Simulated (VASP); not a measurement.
# VAsF: single point with PBE

Crystal: VAsF.

```
As F V
1.0
     3.32844    0.00000    0.00000
     0.00000    3.32844    0.00000
     0.00000    0.00000    7.53180
As F V
2 2 2
Direct
  0.25000 0.25000 0.61170
  0.75000 0.75000 0.38830
  0.75000 0.25000 0.00000
  0.25000 0.75000 0.00000
  0.25000 0.25000 0.25580
  0.75000 0.75000 0.74420
```

```
Program             : VASP 6.6.1
Task                : single point
Functional          : PBE
Potentials or basis : VASP PAW PBE potentials, release 64 (As, F, V_sv)
Cutoff              : 520 eV
k mesh              : 5 × 5 × 3
Occupations         : tetrahedron
Spin                : no spin polarisation
```

```yaml
Pressure: -7.8 GPa
Largest_force: 3.070 eV/Å
Band_gap_on_the_k_mesh: zero (band 25 reaches 6.75 eV, above the bottom of band 26 at 6.16 eV)
```

Forces in eV/Å, atoms in the order of the input:
```
As   0.000  0.000 -0.248
As   0.000  0.000  0.248
F    0.000  0.000  0.000
F    0.000  0.000  0.000
V    0.000  0.000 -3.070
V    0.000  0.000  3.070
```

Stress tensor (GPa, compression positive):
```
  3.01   0.00   0.00
  0.00   3.01   0.00
  0.00   0.00 -29.34
```

Levels at points of the mesh, in eV from the Fermi level:
| k point | band 23 | band 24 | band 25 | band 26 | band 27 | band 28 |
| --- | --- | --- | --- | --- | --- | --- |
| (0.00, 0.00, 0.00) | -0.70 | -0.53 | -0.23 | -0.23 | 0.12 | 0.16 |

Run time: 53 s on 1 thread of Intel Xeon 6975P-C, on a shared host, peak memory 0.21 GiB.

Caveat: the k points lie up to 0.38 Å⁻¹ apart; the run has no spin polarisation; forces of over 1 eV/Å act on the atoms, so gaps and moduli don't describe the material at rest; tetrahedron occupations give inexact forces and stress in metals. With open d or f shells a metallic result of PBE can be an artefact of self-interaction; +U or a hybrid may open a gap.
